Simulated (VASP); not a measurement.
Crystal: Al3B2W.

```
Al B W
1.0
     5.31636    0.00000    0.00000
    -2.65818    4.60411    0.00000
     0.00000    0.00000    3.11673
Al B W
3 2 1
Direct
  0.00000 0.50000 0.00000
  0.50000 0.50000 0.00000
  0.50000 0.00000 0.00000
  0.66667 0.33333 0.50000
  0.33333 0.66667 0.50000
  0.00000 0.00000 0.50000
```

The cell was generated, and may not be a known phase.

* Program: VASP 6.6.1
* Task: relaxation of cell and atoms
* Functional: PBE
* Potentials or basis: VASP PAW PBE potentials, release 64 (Al, B, W_sv)
* Cutoff: 500 eV
* k mesh: 4 × 4 × 5
* Occupations: gaussian, width 0.2 eV
* Spin: no spin polarisation

At the start: pressure -7.1 GPa; volume 12.71 Å³/atom.

Task: Where does the relaxation end?

Result: Over 5 steps the energy falls by 103.3 meV/atom and the volume is 11.76 Å³/atom (-7.5 %); space group P6/mmm (No. 191, to 0.1 Å) before and after.

Step by step:
```csv
step,energy change (eV),largest force (eV/Å),pressure (GPa),volume (Å³)
1,0.0000,0.0000,-7.07,76.29
2,-0.5755,0.0000,2.07,70.09
3,-0.5874,0.0000,3.93,69.22
4,-0.6038,0.0000,-2.44,71.50
5,-0.6196,0.0000,0.07,70.54
```

Final structure:
```
CELL_PARAMETERS angstrom
4.98287 0.00000 0.00000
-2.49144 4.31529 0.00000
0.00000 0.00000 3.28059
ATOMIC_POSITIONS crystal
Al 0.00000 0.50000 0.00000
Al 0.50000 0.50000 0.00000
Al 0.50000 0.00000 0.00000
B 0.66667 0.33333 0.50000
B 0.33333 0.66667 0.50000
W 0.00000 0.00000 0.50000
```

Caveat: the k points lie up to 0.38 Å⁻¹ apart in the final cell, too coarse for converged energies and pressures of a metal.

The PBE cell relaxation behind this (6 atoms in its input) took 86 s (wall time) on one MPI rank of Intel Xeon (Emerald Rapids). Launch command: `mpirun -np 1 vasp_std > vasp.out`. The host was shared with other jobs, which can slow a run.
